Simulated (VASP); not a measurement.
# Si3N4 (I-43d) in VASP: a series of runs, part 2 of 2

VASP 6.6.1. Earlier steps stand in the parts before.

## Step 3: Single point, PBEsol (10.18 Å³/atom)

This run uses another cell than the first one, of 10.18 Å³/atom.

Input file INCAR:

```
  PREC = Accurate
  ENCUT = 520
  EDIFF = 1E-6
  ISMEAR = 0
  SIGMA = 0.02
  LREAL = False
  LASPH = True
  NELM = 100
  ALGO = Normal
  ISIF = 2
  LWAVE = False
  LCHARG = False
  GGA = PS
  NBANDS = 45
```

Input file KPOINTS:

```
regular mesh
0
Gamma
  6 6 6
```

Input file POSCAR:

```
Si3N4
1.0
   -3.2908409992      3.2908409992      3.2908409992
    3.2908409992     -3.2908409992      3.2908409992
    3.2908409992      3.2908409992     -3.2908409992
Si N
6 8
Direct
    0.2500000000      0.1250000000      0.8750000000
    0.8750000000      0.2500000000      0.1250000000
    0.7500000000      0.3750000000      0.6250000000
    0.6250000000      0.7500000000      0.3750000000
    0.1250000000      0.8750000000      0.2500000000
    0.3750000000      0.6250000000      0.7500000000
    0.5658240346      0.5658240346      0.5658240346
    0.4341759654      0.5000000000      0.0000000000
    0.5000000000      0.0000000000      0.9341759654
    0.0000000000      0.4341759654      0.5000000000
    0.9341759654      0.5000000000      0.0000000000
    0.0658240346      0.0658240346      0.0658240346
    0.0000000000      0.9341759654      0.5000000000
    0.5000000000      0.0000000000      0.4341759654
```

Potentials or basis: VASP PAW PBE potentials, release 64 (Si, N).

Launch:

```sh
$ cat potpaw_PBE.64/Si/POTCAR potpaw_PBE.64/N/POTCAR > POTCAR
$ mpirun -np 1 vasp_std > vasp.out
```

OUTCAR:

```text
PREC = Accurate
   ENCUT = 520
   EDIFF = 1E-6
   ISMEAR = 0
   LREAL = False
   LASPH = True
   NELM = 100
   ISIF = 2
   GGA = PS

 ion  position               nearest neighbor table
   1  0.250  0.125  0.875-   8 1.78   9 1.78  13 1.78  12 1.78   6 3.08   2 3.08   4 3.08   2 3.08
                             5 3.08   5 3.08   6 3.08   4 3.08
   2  0.875  0.250  0.125-   9 1.78  10 1.78  11 1.78  12 1.78   6 3.08   5 3.08   6 3.08   1 3.08
                             3 3.08   3 3.08   1 3.08   5 3.08
   3  0.750  0.375  0.625-  14 1.78  11 1.78   7 1.78  10 1.78   5 3.08   6 3.08   5 3.08   2 3.08
[... 989 lines left out ...]
  volume of cell :      142.55
      direct lattice vectors                 reciprocal lattice vectors
    -3.290840999  3.290840999  3.290840999     0.000000000  0.151936845  0.151936845
     3.290840999 -3.290840999  3.290840999     0.151936845  0.000000000  0.151936845
     3.290840999  3.290840999 -3.290840999     0.151936845  0.151936845  0.000000000

 POSITION                                       TOTAL-FORCE (eV/Angst)
 -----------------------------------------------------------------------------------
      2.46813      3.29084     -1.64542        -0.000000      0.000000      0.000000
     -1.64542      2.46813      3.29084        -0.000000      0.000000      0.000000
      0.82271      3.29084      1.64542        -0.000000      0.000000      0.000000
      1.64542      0.82271      3.29084        -0.000000      0.000000      0.000000
      3.29084     -1.64542      2.46813        -0.000000      0.000000      0.000000
      3.29084      1.64542      0.82271        -0.000000      0.000000      0.000000
      1.86204      1.86204      1.86204        -0.000554     -0.000554     -0.000554
      0.21662     -0.21662      3.07422        -0.000554      0.000554      0.000554
      1.42880      4.71965     -1.42880         0.000554      0.000554     -0.000554
      3.07422      0.21662     -0.21662         0.000554     -0.000554      0.000554
     -1.42880      1.42880      4.71965        -0.000554      0.000554      0.000554
      0.21662      0.21662      0.21662        -0.000554     -0.000554     -0.000554
      4.71965     -1.42880      1.42880         0.000554     -0.000554      0.000554
     -0.21662      3.07422      0.21662         0.000554      0.000554     -0.000554
 -----------------------------------------------------------------------------------
    total drift:                                0.000001      0.000001      0.000001

  FREE ENERGIE OF THE ION-ELECTRON SYSTEM (eV)
  ---------------------------------------------------
  free  energy   TOTEN  =      -118.8656985412 eV

  energy  without entropy=     -118.8656985412  energy(sigma->0) =     -118.86569854
```

OSZICAR:

```text
N       E                     dE             d eps       ncg     rms          rms(c)
DAV:   1     0.246818315507E+03    0.24682E+03   -0.30775E+04  1440   0.131E+03
DAV:   2    -0.112369795200E+03   -0.35919E+03   -0.34077E+03  1834   0.270E+02
DAV:   3    -0.133168545069E+03   -0.20799E+02   -0.20633E+02  1832   0.668E+01
DAV:   4    -0.133465450595E+03   -0.29691E+00   -0.29592E+00  1800   0.841E+00
DAV:   5    -0.133470900886E+03   -0.54503E-02   -0.54447E-02  1795   0.107E+00    0.267E+01
DAV:   6    -0.119103351590E+03    0.14368E+02   -0.52575E+01  1731   0.283E+01    0.122E+01
DAV:   7    -0.118982517610E+03    0.12083E+00   -0.25257E+00  1824   0.644E+00    0.586E+00
DAV:   8    -0.118878375345E+03    0.10414E+00   -0.14373E-01  1734   0.191E+00    0.173E+00
DAV:   9    -0.118865112415E+03    0.13263E-01   -0.24442E-02  1824   0.749E-01    0.314E-01
DAV:  10    -0.118865756810E+03   -0.64440E-03   -0.23452E-03  1760   0.207E-01    0.104E-01
DAV:  11    -0.118865698967E+03    0.57843E-04   -0.46333E-04  1720   0.985E-02    0.266E-02
DAV:  12    -0.118865698289E+03    0.67828E-06   -0.13083E-05  1688   0.193E-02    0.893E-03
DAV:  13    -0.118865698541E+03   -0.25250E-06   -0.12540E-06  1096   0.585E-03
   1 F= -.11886570E+03 E0= -.11886570E+03  d E =-.114796E-20
```

Run time: 58 s. Hardware: 1 thread of AMD EPYC 9R45 (Zen 5), shared host; peak memory 0.25 GiB.

Results:

```yaml
Free_energy: -118.8657 eV
Pressure: -13.5 GPa
Band_gap_on_the_k_mesh: 3.73 eV (least direct gap 3.95 eV)
```

Caveat: the cell stands under tension; the PAW data sets were made with another functional, which shifts forces and pressure a little. A k mesh can miss the band edges.
